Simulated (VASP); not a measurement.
# Mn3Sb (Fm-3m) in VASP: notebook

Runs on Mn3Sb. Level: PBEsol. Tasks: single point.

All numbers are computed with VASP 6.6.1; they aren't measurements. Logs are shortened: lines on timing, memory, paths and dates and some standing lists are left out, and cuts for length are marked.

## Step 1: The cell of the first run

It takes space group Fm-3m (No. 225, cubic). Conventional cell: a = 5.988 Å, b = 5.988 Å, c = 5.988 Å, α = 90.00°, β = 90.00°, γ = 90.00°. Within 3.4 Å of Mn (site symmetry -43m) lie 4 Sb at 2.59 Å and 10 Mn at 2.59 to 2.99 Å. Mn (site symmetry m-3m) has 8 Mn at 2.59 Å and 6 Sb at 2.99 Å within 3.4 Å. Sb (site symmetry m-3m) has 14 Mn at 2.59 to 2.99 Å within 3.4 Å.

## Step 2: Single point, PBEsol

Input file INCAR:

```
SYSTEM = Mn3Sb
PREC     = Accurate       ! precision mode
ENCUT    = 520            ! plane-wave cutoff, eV
EDIFF    = 1E-7           ! SCF threshold, eV
ISMEAR   = -1             ! smearing method
SIGMA    = 0.1            ! smearing width, eV
LREAL    = .FALSE.        ! projectors in reciprocal space
LASPH    = .TRUE.         ! aspherical terms in the spheres
NELM     = 80             ! most SCF steps
ALGO     = Normal         ! electronic algorithm
ISIF     = 2              ! what is computed and relaxed
LWAVE    = .FALSE.        ! write WAVECAR
LCHARG   = .FALSE.        ! write CHGCAR
GGA      = PS             ! functional
NBANDS   = 54             ! bands
```

Input file KPOINTS:

```
regular mesh
0
G
  3 6 6
  0 0 0
```

Input file POSCAR:

```
Mn3Sb
1.0
    0.0000000000      5.9882440000      5.9882440000
    2.9941220000      0.0000000000      2.9941220000
    2.9941220000      2.9941220000      0.0000000000
Mn Sb
6 2
Direct
    0.3750000000      0.7500000000      0.7500000000
    0.1250000000      0.2500000000      0.2500000000
    0.0000000000      0.0000000000      0.0000000000
    0.8750000000      0.7500000000      0.7500000000
    0.6250000000      0.2500000000      0.2500000000
    0.5000000000      0.0000000000      0.0000000000
    0.2500000000      0.5000000000      0.5000000000
    0.7500000000      0.5000000000      0.5000000000
```

Potentials or basis: VASP PAW PBE potentials, release 64 (Mn_pv, Sb).

The run is started by

```
$ cat potpaw_PBE.64/Mn_pv/POTCAR potpaw_PBE.64/Sb/POTCAR > POTCAR
$ mpirun -np 1 vasp_std > vasp.out
```

OUTCAR:

```text
SYSTEM = Mn3Sb
   PREC = Accurate
   ENCUT = 520
   EDIFF = 1E-7
   ISMEAR = -1
   LREAL = .FALSE.
   LASPH = .TRUE.
   NELM = 80
   ISIF = 2
   GGA = PS

 ion  position               nearest neighbor table
   1  0.375  0.750  0.750-   7 2.59   3 2.59   8 2.59   6 2.59   7 2.59   7 2.59   6 2.59   6 2.59
                             5 2.99   2 2.99   2 2.99   5 2.99   2 2.99   5 2.99
   2  0.125  0.250  0.250-   3 2.59   6 2.59   8 2.59   7 2.59   7 2.59   3 2.59   7 2.59   3 2.59
                             4 2.99   4 2.99   1 2.99   4 2.99   1 2.99   1 2.99
   3  0.000  0.000  0.000-   4 2.59   1 2.59   5 2.59   2 2.59   4 2.59   4 2.59   2 2.59   2 2.59
                             7 2.99   8 2.99   8 2.99   7 2.99   8 2.99   7 2.99
   4  0.875  0.750  0.750-   8 2.59   6 2.59   7 2.59   3 2.59   3 2.59   8 2.59   3 2.59   8 2.59
                             5 2.99   5 2.99   2 2.99   2 2.99   5 2.99   2 2.99
   5  0.625  0.250  0.250-   6 2.59   3 2.59   7 2.59   8 2.59   6 2.59   8 2.59   8 2.59   6 2.59
                             4 2.99   1 2.99   1 2.99   4 2.99   1 2.99   4 2.99
   6  0.500  0.000  0.000-   1 2.59   2 2.59   4 2.59   5 2.59   1 2.59   5 2.59   5 2.59   1 2.59
                             7 2.99   8 2.99   7 2.99   7 2.99   8 2.99   8 2.99
   7  0.250  0.500  0.500-   2 2.59   4 2.59   5 2.59   1 2.59   2 2.59   1 2.59   1 2.59   2 2.59
                             3 2.99   6 2.99   3 2.99   3 2.99   6 2.99   6 2.99
   8  0.750  0.500  0.500-   5 2.59   1 2.59   2 2.59   4 2.59   4 2.59   5 2.59   4 2.59   5 2.59
                             6 2.99   6 2.99   3 2.99   3 2.99   6 2.99   3 2.99

  LATTYP: Found a trigonal (rhomboedric) cell.
 ALAT       =     7.3340711276
 COS(alpha) =     0.8333333333

  Lattice vectors:

 A1 = (   2.9941220000,  -2.9941220000,  -5.9882440000)
 A2 = (   5.9882440000,  -2.9941220000,  -2.9941220000)
 A3 = (   2.9941220000,  -5.9882440000,  -2.9941220000)

Analysis of symmetry for initial positions (statically):
=====================================================================
 Subroutine PRICEL returns following result:

  LATTYP: Found a face centered cubic cell.
 ALAT       =     5.9882440000

  Lattice vectors:

 A1 = (   0.0000000000,   2.9941220000,   2.9941220000)
 A2 = (   2.9941220000,   0.0000000000,   2.9941220000)
 A3 = (   2.9941220000,   2.9941220000,   0.0000000000)

   2 primitive cells build up your supercell.

 Routine SETGRP: Setting up the symmetry group for a
 trigonal (rhombohedral) supercell.

 Subroutine GETGRP returns: Found 12 space group operations
 (whereof 12 operations were pure point group operations)
 out of a pool of 12 trial point group operations.

The static configuration has the point symmetry D_3d.

Analysis of symmetry for dynamics (positions and initial velocities):
[... 146 lines left out ...]
   NELECT =      88.0000    total number of electrons
   NUPDOWN=      -1.0000    fix difference up-down
   EMIN   =  10.00;   EMAX   =-10.00  energy-range for DOS
   EFERMI =   0.00;   METHOD = LEGACY
   ISMEAR =    -1;   SIGMA  =   0.10  broadening in eV -4-tet -1-fermi 0-gaus
   EFERMI_NEDOS =   21; number of points for ismear=-14 and -15
   IALGO  =     38    algorithm
   IMIX   =      4    mixing-type and parameters
     AMIX     =   0.40;   BMIX     =  1.00
     AMIX_MAG =   1.60;   BMIX_MAG =  1.00
  volume/ion in A,a.u.               =      13.42        90.57
  Fermi-wavevector in a.u.,A,eV,Ry     =   1.532073  2.895199 31.936259  2.347249
  Thomas-Fermi vector in A             =   2.639330
   LORBIT       =      0    0 simple, 1 ext, 2 COOP (PROOUT), +10 PAW based schemes
   GGA     = PS    functional components
   LHFCALC =     F    Hartree Fock is set to
   AEXX    =    0.0000 exact exchange contribution
   IVDW    =     0    specifies the selected vdW correction
   LEPSILON=     F    determine dielectric tensor
   LRPA    =     F    only Hartree local field effects (RPA)
 non-spin polarized calculation
  energy-cutoff  :      520.00
  volume of cell :      107.37
 maximum number of plane-waves:      2917
   NGX = 31   NGY = 15   NGZ = 15

 number of electron      87.9999913 magnetization

 Free energy of the ion-electron system (eV)
  ---------------------------------------------------
  ext. energy  EPLUGINS =         0.00000000
  ---------------------------------------------------
  free energy    TOTEN  =       -65.07413409 eV

  energy without entropy =      -64.58002186  energy(sigma->0) =      -64.82707797

 E-fermi :  10.9842     XC(G=0): -13.0784

 val. band max:       10.9592420455   @ k =  -0.3333   0.1667   0.0000
 cond. band min:      11.0023451316   @ k =   0.0000   0.5000   0.1667
 fundamental gap:      0.0431030861
 Fermi energy:        10.9841640900

 k-point     1 :       0.0000    0.0000    0.0000
  band No.  band energies     occupation
      1     -36.9793      2.00000
      2     -36.9793      2.00000
      3     -36.9638      2.00000
      4     -36.9638      2.00000
      5     -36.9638      2.00000
      6     -36.9629      2.00000
[... 901 lines left out ...]
     53      11.9962      0.00008
     54      12.0456      0.00005

------------------------ aborting loop because EDIFF is reached ----------------------------------------

  FORCE on cell =-STRESS in cart. coord.  units (eV):
  Direction    XX          YY          ZZ          XY          YZ          ZX
  --------------------------------------------------------------------------------------
  -------------------------------------------------------------------------------------
  Total       -9.5328975     -9.5328975     -9.5328975     -0.0000069      0.0000069     -0.0000069
  in kB     -142.2548361   -142.2548361   -142.2548361     -0.0001023      0.0001023     -0.0001023
  external PRESSURE =    -142.2548361 kB  Pullay stress =       0.0000000 kB

 VOLUME and BASIS-vectors are now :
 -----------------------------------------------------------------------------
  energy-cutoff  :      520.00
  volume of cell :      107.37
      direct lattice vectors                 reciprocal lattice vectors
     0.000000000  5.988244000  5.988244000    -0.083496932  0.083496932  0.083496932
     2.994122000  0.000000000  2.994122000     0.166993863 -0.166993863  0.166993863
     2.994122000  2.994122000  0.000000000     0.166993863  0.166993863 -0.166993863

 POSITION                                       TOTAL-FORCE (eV/Angst)
 -----------------------------------------------------------------------------------
      4.49118      4.49118      4.49118         0.000006     -0.000006     -0.000006
      1.49706      1.49706      1.49706        -0.000006      0.000006      0.000006
      0.00000      0.00000      0.00000        -0.000000     -0.000000     -0.000000
      4.49118      7.48530      7.48530         0.000006     -0.000006     -0.000006
      1.49706      4.49118      4.49118        -0.000006      0.000006      0.000006
      0.00000      2.99412      2.99412        -0.000000     -0.000000     -0.000000
      2.99412      2.99412      2.99412        -0.000000     -0.000000     -0.000000
      2.99412      5.98824      5.98824        -0.000000     -0.000000     -0.000000
 -----------------------------------------------------------------------------------
    total drift:                                0.000000      0.000000     -0.000000

  FREE ENERGIE OF THE ION-ELECTRON SYSTEM (eV)
  ---------------------------------------------------
  free  energy   TOTEN  =       -65.0741340903 eV

  energy  without entropy=      -64.5800218585  energy(sigma->0) =      -64.82707797
```

OSZICAR:

```text
N       E                     dE             d eps       ncg     rms          rms(c)
DAV:   1     0.112862480000E+04    0.11286E+04   -0.47869E+04  1824   0.201E+03
[... 11 lines left out ...]
DAV:  13    -0.650741803421E+02    0.38677E-04   -0.30067E-04  2250   0.173E-01    0.940E-02
DAV:  14    -0.650741385125E+02    0.41830E-04   -0.12770E-04  2144   0.847E-02    0.261E-02
DAV:  15    -0.650741345752E+02    0.39373E-05   -0.16223E-05  2484   0.224E-02    0.668E-03
DAV:  16    -0.650741340536E+02    0.52164E-06   -0.79926E-07  1910   0.488E-03    0.241E-03
DAV:  17    -0.650741341895E+02   -0.13591E-06   -0.66168E-08  1002   0.162E-03    0.104E-03
DAV:  18    -0.650741340844E+02    0.10503E-06   -0.17332E-08   978   0.940E-04    0.248E-04
DAV:  19    -0.650741340903E+02   -0.58244E-08   -0.38876E-09   960   0.373E-04
   1 F= -.65074134E+02 E0= -.64827078E+02  d E =-.494112E+00
```

Wall time 63 s (1 thread of Intel Xeon 6975P-C (Granite Rapids), shared host); peak memory 0.27 GiB.

What came out:

- Free energy: -65.0741 eV
- Pressure: -14.2 GPa
- Band gap on the k mesh: zero (bands 44 and 45 overlap by 0.32 eV)

Levels at points of the mesh, in eV from the Fermi level:
```
           k point  band 42  band 43  band 44  band 45  band 46  band 47
(0.00, 0.00, 0.00)     0.14     0.17     0.17     0.29     0.29     0.34
(0.00, 0.50, 0.00)    -0.84    -0.10    -0.03     0.17     0.17     0.20
```

Caveat: the cell stands under tension; the PAW data sets were made with another functional, which shifts forces and pressure a little; spin-orbit coupling is left out, which moves the levels of the heavy elements; the run has no spin polarisation. Spin polarisation is off, so any magnetic state and its effect on volume and gap are missing.

## Step 3: Single point, PBEsol, collinear spin, ferromagnetic start

Input file INCAR:

```
SYSTEM = Mn3Sb
ALGO = Normal
EDIFF = 1E-6
ENCUT = 520
GGA = PS
ISIF = 2
ISMEAR = -1
ISPIN = 2
LASPH = .TRUE.
LCHARG = .FALSE.
LMAXMIX = 4
LORBIT = 11
LREAL = .FALSE.
LWAVE = .FALSE.
MAGMOM = 3.2 3.2 3.2 3.2 3.2 3.2 0 0
NBANDS = 58
NELM = 150
PREC = Accurate
SIGMA = 0.1
```

Input file KPOINTS:

```
k-points
0
G
  3 6 6
  0 0 0
```

POSCAR is that of step 2.

Potentials or basis: VASP PAW PBE potentials, release 64 (Mn_pv, Sb).

The run is started by

```
$ cat potpaw_PBE.64/Mn_pv/POTCAR potpaw_PBE.64/Sb/POTCAR > POTCAR
$ mpirun -np 1 vasp_std > vasp.out
```

Run time: 2.9 min. Hardware: 1 thread of Intel Xeon 6975P-C (Granite Rapids), shared host; peak memory 0.38 GiB.

It converged, with:

```yaml
Free_energy: -66.6908 eV
Pressure: -8.2 GPa
Net_moment: 4.06 μB per cell
Site_moments: Mn -0.48, +2.88 (each value once); Sb +0.03 μB
Valence_electrons_inside_the_program's_atomic_spheres: Mn 11.88, 11.69 (each value once); Sb 2.56
```

Levels at points of the mesh, in eV from the Fermi level:
Spin up:
| k point | band 44 | band 45 | band 46 | band 47 | band 48 | band 49 |
| --- | --- | --- | --- | --- | --- | --- |
| (0.00, 0.00, 0.00) | 0.04 | 0.04 | 0.12 | 0.40 | 0.40 | 0.40 |
| (0.00, 0.50, 0.00) | -0.64 | -0.64 | -0.27 | 0.04 | 0.04 | 0.12 |
Spin down:
| k point | band 38 | band 39 | band 40 | band 41 | band 42 | band 43 | band 44 | band 45 | band 46 | band 47 |
| --- | --- | --- | --- | --- | --- | --- | --- | --- | --- | --- |
| (0.00, 0.00, 0.00) | -1.04 | -1.04 | 0.02 | 0.02 | 0.02 | 0.59 | 0.59 | 0.68 | 0.68 | 1.13 |
| (0.00, 0.50, 0.00) | -1.04 | -1.04 | -1.04 | -1.04 | -0.29 | 0.51 | 0.54 | 0.68 | 0.68 | 0.70 |

Caveat: the cell stands under tension; the PAW data sets were made with another functional, which shifts forces and pressure a little; spin-orbit coupling is left out, which moves the levels of the heavy elements; the run started ferromagnetic, and an antiferromagnetic order may lie lower in energy.

## Step 4: Single point, PBEsol, collinear spin, antiferromagnetic start

Input file INCAR:

```
SYSTEM = Mn3Sb
PREC = Accurate ; ENCUT = 520
EDIFF = 1E-6 ; ISMEAR = -1
SIGMA = 0.1 ; LREAL = .FALSE.
LASPH = .TRUE. ; NELM = 150
ALGO = Normal ; ISIF = 2
LWAVE = .FALSE. ; LCHARG = .TRUE.
ISPIN = 2 ; MAGMOM = 3.2 3.2 3.2 -3.2 -3.2 -3.2 0 0
LORBIT = 11 ; LMAXMIX = 4
GGA = PS ; LELF = .TRUE.
LVHAR = .TRUE. ; NBANDS = 58
```

Input file KPOINTS:

```
regular mesh
0
G
  3 6 6
  0 0 0
```

POSCAR is that of step 3.

The run is started by

```
$ cat potpaw_PBE.64/Mn_pv/POTCAR potpaw_PBE.64/Sb/POTCAR > POTCAR
$ mpirun -np 1 vasp_std > vasp.out
```

Run time: 3.8 min. Hardware: 1 thread of Intel Xeon 6975P-C (Granite Rapids), shared host; peak memory 0.38 GiB.

It converged, with:

```
Free energy                                           : -66.6614 eV
Pressure                                              : -9.5 GPa
Band gap on the k mesh                                : zero (filled and empty bands overlap)
Net moment                                            : 0.00 μB per cell
Site moments                                          : Mn +0.29, -0.29, +2.68, -2.68 (each value once); Sb -0.00, +0.00 μB
Valence electrons inside the program's atomic spheres : Mn 11.88, 11.69 (each value once); Sb 2.56
```

Stress tensor (GPa, compression positive):
```
-9.46  0.37  0.37
 0.37 -9.46 -0.37
 0.37 -0.37 -9.46
```

Levels at points of the mesh, in eV from the Fermi level:
Spin up:
| k point | band 41 | band 42 | band 43 | band 44 | band 45 | band 46 | band 47 | band 48 |
| --- | --- | --- | --- | --- | --- | --- | --- | --- |
| (0.00, 0.00, 0.00) | -0.66 | 0.13 | 0.21 | 0.21 | 0.46 | 0.46 | 0.73 | 0.73 |
| (0.00, 0.50, 0.00) | -0.81 | -0.76 | -0.68 | -0.07 | 0.06 | 0.13 | 0.21 | 0.67 |
Spin down:
```
           k point  band 41  band 42  band 43  band 44  band 45  band 46  band 47  band 48
(0.00, 0.00, 0.00)    -0.66     0.13     0.21     0.21     0.46     0.46     0.73     0.73
(0.00, 0.50, 0.00)    -0.81    -0.76    -0.68    -0.07     0.06     0.13     0.21     0.67
```

Caveat: the cell stands under tension; the antiferromagnetic order is the one typed at the start, and another may lie lower; the PAW data sets were made with another functional, which shifts forces and pressure a little; spin-orbit coupling is left out, which moves the levels of the heavy elements.

## Step 5: The runs side by side

| spin | gap on the mesh (eV) | pressure (GPa) | moment (μB) |
| --- | --- | --- | --- |
| off | none | -14.2 | - |
| collinear, ferromagnetic start | none | -8.2 | 4.06 |
| collinear, antiferromagnetic start | none | -9.5 | 0.00 |

Alike in all rows: task single point; level PBEsol; potentials or basis VASP PAW PBE potentials, release 64 (Mn_pv, Sb); cell as given; k mesh 3 × 6 × 6; cutoff (eV) 520; smearing fermi-dirac 0.1 eV.

Caveats: the cell stands under tension; the PAW data sets were made with another functional, which shifts forces and pressure a little; spin-orbit coupling is left out, which moves the levels of the heavy elements; the run started ferromagnetic, and an antiferromagnetic order may lie lower in energy (at least some runs); the antiferromagnetic order is the one typed at the start, and another may lie lower (at least some runs).

Total energies depend on the potentials used, so only differences within one code and one set of settings carry meaning.

The gap in the log of VASP goes by the Fermi energy; the results here count the filled bands.